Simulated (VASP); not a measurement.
# Br (Cmce) in VASP: further runs

Runs on Br. Level: PBE. Tasks: single point.

Everything below comes from runs of VASP 6.6.1. Logs are shortened: lines on timing, memory, paths and dates and some standing lists are left out, and cuts for length are marked.

## 1. The cell of the first run

The structure is orthorhombic, space group Cmce (No. 64). Conventional cell: a = 6.726 Å, b = 4.645 Å, c = 8.702 Å, α = 90.00°, β = 90.00°, γ = 90.00°. Within 3.0 Å of Br (site symmetry m) lie 1 Br at 2.29 Å.

## 2. Single point, PBE

INCAR reads:

```
PREC     = Accurate       # precision mode
ENCUT    = 500            # plane-wave cutoff, eV
EDIFF    = 1E-6           # SCF threshold, eV
ISMEAR   = 0              # smearing method
SIGMA    = 0.01           # smearing width, eV
LREAL    = False          # projectors in reciprocal space
LASPH    = True           # aspherical terms in the spheres
NELM     = 120            # most SCF steps
ALGO     = Normal         # electronic algorithm
ISIF     = 2              # what is computed and relaxed
LWAVE    = False          # write WAVECAR
LCHARG   = False          # write CHGCAR
GGA      = PE             # functional
NBANDS   = 22             # bands
GGA_COMPAT= False
```

KPOINTS reads:

```
Automatic mesh
0
Gamma
  5 5 3
```

POSCAR reads:

```
Br
1.0
    3.3632500000     -2.3225500000      0.0000000000
    3.3632500000      2.3225500000      0.0000000000
    0.0000000000      0.0000000000      8.7023000000
Br
4
Direct
    0.8651000000      0.1349000000      0.1099000000
    0.6349000000      0.3651000000      0.6099000000
    0.1349000000      0.8651000000      0.8901000000
    0.3651000000      0.6349000000      0.3901000000
```

Potentials or basis: VASP PAW PBE potentials, release 64 (Br).

Run with:

```sh
cat potpaw_PBE.64/Br/POTCAR > POTCAR
mpirun -np 1 vasp_std > vasp.out
```

OUTCAR:

```text
PREC = Accurate
   ENCUT = 500
   EDIFF = 1E-6
   ISMEAR = 0
   LREAL = False
   LASPH = True
   NELM = 120
   ISIF = 2
   GGA = PE

 ion  position               nearest neighbor table
   1  0.865  0.135  0.110-   3 2.29
   2  0.635  0.365  0.610-   4 2.29
   3  0.135  0.865  0.890-   1 2.29
   4  0.365  0.635  0.390-   2 2.29

  LATTYP: Found a base centered orthorhombic cell.
 ALAT       =     4.6451000000
 B/A-ratio  =     1.4480850789
 C/A-ratio  =     1.8734365245

  Lattice vectors:

 A1 = (  -3.3632500000,  -2.3225500000,   0.0000000000)
 A2 = (   3.3632500000,  -2.3225500000,   0.0000000000)
 A3 = (   0.0000000000,   0.0000000000,   8.7023000000)

Analysis of symmetry for initial positions (statically):
=====================================================================
 Subroutine PRICEL returns:
 Original cell was already a primitive cell.

 Routine SETGRP: Setting up the symmetry group for a
 base centered orthorhombic supercell.

 Subroutine GETGRP returns: Found  8 space group operations
 (whereof  4 operations were pure point group operations)
 out of a pool of  8 trial point group operations.

The static configuration has the point symmetry C_2h.
 The point group associated with its full space group is D_2h.

Analysis of symmetry for dynamics (positions and initial velocities):
=====================================================================
 Subroutine PRICEL returns:
 Original cell was already a primitive cell.

 Routine SETGRP: Setting up the symmetry group for a
 base centered orthorhombic supercell.

 Subroutine GETGRP returns: Found  8 space group operations
 (whereof  4 operations were pure point group operations)
 out of a pool of  8 trial point group operations.

The dynamic configuration has the point symmetry C_2h.
 The point group associated with its full space group is D_2h.

 Subroutine INISYM returns: Found  8 space group operations
 (whereof  4 operations are pure point group operations),
 and found     1 'primitive' translations

----------------------------------------------------------------------------------------

                                     Primitive cell

  volume of cell :     135.9528

  direct lattice vectors                    reciprocal lattice vectors
     3.363250000 -2.322550000  0.000000000     0.148665725 -0.215280618  0.000000000
     3.363250000  2.322550000  0.000000000     0.148665725  0.215280618  0.000000000
     0.000000000  0.000000000  8.702300000     0.000000000  0.000000000  0.114912150

  length of vectors
     4.087259359  4.087259359  8.702300000     0.261624239  0.261624239  0.114912150

  position of ions in fractional coordinates (direct lattice)
     0.865100000  0.134900000  0.109900000
     0.634900000  0.365100000  0.609900000
     0.134900000  0.865100000  0.890100000
     0.365100000  0.634900000  0.390100000

  ion indices of the primitive-cell ions
   primitive index   ion index
                 1           1
                 2           2
                 3           3
                 4           4

----------------------------------------------------------------------------------------

 KPOINTS: Automatic mesh

Automatic generation of k-mesh.
 Grid dimensions read from file:
 generate k-points for:    5    5    3

 Generating k-lattice:

  Cartesian coordinates                     Fractional coordinates (reciprocal lattice)
     0.029733145 -0.043056124  0.000000000     0.200000000  0.000000000  0.000000000
     0.029733145  0.043056124  0.000000000     0.000000000  0.200000000  0.000000000
     0.000000000  0.000000000  0.038304050     0.000000000  0.000000000  0.333333333

  Length of vectors
     0.052324848  0.052324848  0.038304050

  Shift w.r.t. Gamma in fractional coordinates (k-lattice)
     0.000000000  0.000000000  0.000000000

 Subroutine IBZKPT returns following result:
 ===========================================

 Found     18 irreducible k-points:

 Following reciprocal coordinates:
            Coordinates               Weight
  0.000000  0.000000  0.000000      1.000000
  0.200000 -0.000000  0.000000      4.000000
  0.400000  0.000000  0.000000      4.000000
  0.200000  0.200000  0.000000      2.000000
  0.400000  0.200000  0.000000      4.000000
 -0.400000  0.200000  0.000000      4.000000
[... 10 lines left out ...]
  0.400000  0.400000  0.333333      4.000000
 -0.400000  0.400000  0.333333      4.000000
   k-points           NKPTS =     18   k-points in BZ     NKDIM =     18   number of bands    NBANDS=     22
   number of dos      NEDOS =    301   number of ions     NIONS =      4
   total plane-waves  NPLWV =  57600
   dimension x,y,z NGX =    30 NGY =   30 NGZ =   64
   dimension x,y,z NGXF=    60 NGYF=   60 NGZF=  128
   ions per type =               4
   NGX,Y,Z   is equivalent  to a cutoff of  12.20, 12.20, 12.23 a.u.
   NGXF,Y,Z  is equivalent  to a cutoff of  24.40, 24.40, 24.45 a.u.
 SYSTEM =  unknown system
   PREC   = accura    normal or accurate (medium, high low for compatibility)
   ISTART =      0    job   : 0-new  1-cont  2-samecut
   ICHARG =      2    charge: 1-file 2-atom 10-const
   ISPIN  =      1    spin polarized calculation?
   LNONCOLLINEAR =      F non collinear calculations
   LSORBIT =      F    spin-orbit coupling
   LASPH  =      T    aspherical Exc in radial PAW
   ENCUT  =  500.0 eV  36.75 Ry    6.06 a.u.   7.45  7.45 15.87*2*pi/ulx,y,z
   NELM   =    120;   NELMIN=  2; NELMDL= -5     # of ELM steps
   EDIFF  = 0.1E-05   stopping-criterion for ELM
   LREAL  =      F    real-space projection
   EDIFFG = 0.1E-04   stopping-criterion for IOM
   NSW    =      0    number of steps for IOM
   IBRION =     -1    ionic relax: 0-MD 1-quasi-New 2-CG
   NFREE  =      0    steps in history (QN), initial steepest desc. (CG)
   ISIF   =      2    stress and relaxation
   ISYM   =      2    0-nonsym 1-usesym 2-fastsym
   POTIM  = 0.5000    time-step for ionic-motion
   TEBEG  =    0.0;   TEEND  =   0.0 temperature during run
   PSTRESS=    0.0 pullay stress
   NELECT =      28.0000    total number of electrons
   NUPDOWN=      -1.0000    fix difference up-down
   EMIN   =  10.00;   EMAX   =-10.00  energy-range for DOS
   EFERMI =   0.00;   METHOD = LEGACY
   ISMEAR =     0;   SIGMA  =   0.01  broadening in eV -4-tet -1-fermi 0-gaus
   EFERMI_NEDOS =   21; number of points for ismear=-14 and -15
   IALGO  =     38    algorithm
   IMIX   =      4    mixing-type and parameters
     AMIX     =   0.40;   BMIX     =  1.00
     AMIX_MAG =   1.60;   BMIX_MAG =  1.00
  volume/ion in A,a.u.               =      33.99       229.36
  Fermi-wavevector in a.u.,A,eV,Ry     =   0.966788  1.826965 12.717090  0.934680
  Thomas-Fermi vector in A             =   2.096619
   LORBIT       =      0    0 simple, 1 ext, 2 COOP (PROOUT), +10 PAW based schemes
   GGA     = PE    functional components
   LHFCALC =     F    Hartree Fock is set to
   AEXX    =    0.0000 exact exchange contribution
   IVDW    =     0    specifies the selected vdW correction
   LEPSILON=     F    determine dielectric tensor
   LRPA    =     F    only Hartree local field effects (RPA)
 non-spin polarized calculation
 Gauss-broadening in eV      SIGMA  =   0.01
  energy-cutoff  :      500.00
  volume of cell :      135.95
 maximum number of plane-waves:      3473
 NGX is ok and might be reduce to    30

 number of electron      28.0000001 magnetization

 Free energy of the ion-electron system (eV)
  ---------------------------------------------------
  ext. energy  EPLUGINS =         0.00000000
  ---------------------------------------------------
  free energy    TOTEN  =        -6.37230104 eV

  energy without entropy =       -6.37230104  energy(sigma->0) =       -6.37230104

 E-fermi :  -0.2863     XC(G=0):  -7.8582

 val. band max:       -0.3601750512   @ k =  -0.4000   0.4000   0.0000
 cond. band min:       1.5447373544   @ k =   0.0000   0.0000   0.0000
 fundamental gap:      1.9049124056
 Fermi energy:        -0.2862702447

 k-point     1 :       0.0000    0.0000    0.0000
  band No.  band energies     occupation
      1     -16.2661      2.00000
      2     -15.9521      2.00000
      3     -13.4408      2.00000
      4     -12.7735      2.00000
      5      -5.2588      2.00000
      6      -4.2632      2.00000
[... 14 lines left out ...]
     21       8.7059      0.00000
     22       8.9623      0.00000

 k-point     2 :       0.2000   -0.0000    0.0000
  band No.  band energies     occupation
      1     -16.1879      2.00000
      2     -15.9288      2.00000
      3     -13.3795      2.00000
      4     -12.8444      2.00000
      5      -5.2602      2.00000
      6      -4.4409      2.00000
[... 14 lines left out ...]
     21       8.5273      0.00000
     22       9.1820      0.00000

 k-point     3 :       0.4000    0.0000    0.0000
  band No.  band energies     occupation
      1     -16.0240      2.00000
      2     -15.9216      2.00000
      3     -13.2232      2.00000
      4     -13.0224      2.00000
      5      -5.2127      2.00000
      6      -4.9007      2.00000
[... 14 lines left out ...]
     21       9.0777      0.00000
     22      10.2089      0.00000
[... 326 lines left out ...]
 k-point    17 :       0.4000    0.4000    0.3333
  band No.  band energies     occupation
      1     -16.0051      2.00000
      2     -15.8810      2.00000
      3     -13.1509      2.00000
      4     -12.9024      2.00000
      5      -4.9695      2.00000
      6      -4.6833      2.00000
[... 14 lines left out ...]
     21       8.9496      0.00000
     22       9.6980      0.00000

 k-point    18 :      -0.4000    0.4000    0.3333
  band No.  band energies     occupation
      1     -15.9668      2.00000
      2     -15.8730      2.00000
      3     -13.1406      2.00000
      4     -12.9586      2.00000
      5      -4.9809      2.00000
      6      -4.7593      2.00000
[... 14 lines left out ...]
     21       8.9863      0.00000
     22       9.6426      0.00000

------------------------ aborting loop because EDIFF is reached ----------------------------------------

  FORCE on cell =-STRESS in cart. coord.  units (eV):
  Direction    XX          YY          ZZ          XY          YZ          ZX
  --------------------------------------------------------------------------------------
  -------------------------------------------------------------------------------------
  Total        1.0237163      1.0945199      2.5844571      0.0000000      0.0000000      0.0000000
  in kB       12.0642943     12.8987013     30.4573162      0.0000000      0.0000000      0.0000000
  external PRESSURE =      18.4734373 kB  Pullay stress =       0.0000000 kB

 VOLUME and BASIS-vectors are now :
 -----------------------------------------------------------------------------
  energy-cutoff  :      500.00
  volume of cell :      135.95
      direct lattice vectors                 reciprocal lattice vectors
     3.363250000 -2.322550000  0.000000000     0.148665725 -0.215280618  0.000000000
     3.363250000  2.322550000  0.000000000     0.148665725  0.215280618  0.000000000
     0.000000000  0.000000000  8.702300000     0.000000000  0.000000000  0.114912150

 POSITION                                       TOTAL-FORCE (eV/Angst)
 -----------------------------------------------------------------------------------
      3.36325     -1.69593      0.95638         0.000000      0.423176      0.773264
      3.36325     -0.62662      5.30753         0.000000     -0.423176      0.773264
      3.36325      1.69593      7.74592         0.000000     -0.423176     -0.773264
      3.36325      0.62662      3.39477         0.000000      0.423176     -0.773264
 -----------------------------------------------------------------------------------
    total drift:                               -0.000000      0.000000      0.000000

  FREE ENERGIE OF THE ION-ELECTRON SYSTEM (eV)
  ---------------------------------------------------
  free  energy   TOTEN  =        -6.3723010387 eV

  energy  without entropy=       -6.3723010387  energy(sigma->0) =       -6.37230104
```

It used 38 s of CPU time on 1 thread of Intel(R) Xeon(R) Processor (Emerald Rapids), with other jobs on the host.

What came out:

- Free energy: -6.3723 eV
- Pressure: 1.8 GPa
- Largest force: 0.881 eV/Å
- Band gap on the k mesh: 1.90 eV (least direct gap 1.92 eV)

Forces in eV/Å, atoms in the order of the input:
```
Br   0.000  0.423  0.773
Br   0.000 -0.423  0.773
Br   0.000 -0.423 -0.773
Br   0.000  0.423 -0.773
```

Caveat: this functional lacks dispersion, which holds the molecules together, so the pressure and a relaxed volume are unreliable. A k mesh can miss the band edges.

## 3. Single point, PBE

This run uses another cell than the first one, of 35.01 Å³/atom.

INCAR reads:

```
SYSTEM = Br
PREC = Accurate ; ENCUT = 500
EDIFF = 1E-6 ; ISMEAR = 0
SIGMA = 0.01 ; LREAL = .False.
LASPH = .True. ; NELM = 120
ALGO = Normal ; ISIF = 2
LWAVE = .False. ; LCHARG = .False.
GGA = PE ; NBANDS = 22
GGA_COMPAT = .False.
```

KPOINTS reads:

```
regular mesh
0
Gamma
  5 5 3
  0 0 0
```

POSCAR reads:

```
Br
1.0
    3.3965516707     -2.3455470402      0.0000000000
    3.3965516707      2.3455470402      0.0000000000
    0.0000000000      0.0000000000      8.7884669900
Br
4
Direct
    0.8651000000      0.1349000000      0.1099000000
    0.6349000000      0.3651000000      0.6099000000
    0.1349000000      0.8651000000      0.8901000000
    0.3651000000      0.6349000000      0.3901000000
```

Potentials or basis: VASP PAW PBE potentials, release 64 (Br).

Run with:

```sh
cat potpaw_PBE.64/Br/POTCAR > POTCAR
mpirun -np 1 vasp_std > vasp.out
```

Wall time 44 s (1 thread of Intel Xeon (Emerald Rapids), shared host); peak memory 0.23 GiB.

It converged, with:

* Free energy: -6.4081 eV
* Pressure: 1.0 GPa
* Largest force: 0.553 eV/Å
* Band gap on the k mesh: 1.81 eV (least direct gap 1.83 eV)

Forces in eV/Å, atoms in the order of the input:
```
Br   0.000  0.232  0.502
Br   0.000 -0.232  0.502
Br   0.000 -0.232 -0.502
Br   0.000  0.232 -0.502
```

Stress tensor (GPa, compression positive):
```
1.02 0.00 0.00
0.00 0.48 0.00
0.00 0.00 1.42
```

Levels at points of the mesh, in eV from the valence-band top:
```tsv
k point	band 11	band 12	band 13	band 14	band 15	band 16	band 17	band 18
(0.00, 0.00, 0.00)	-0.87	-0.32	-0.05	-0.02	1.81	2.54	5.98	6.74
```

Caveat: this functional lacks dispersion, which holds the molecules together, so the pressure and a relaxed volume are unreliable. A k mesh can miss the band edges.
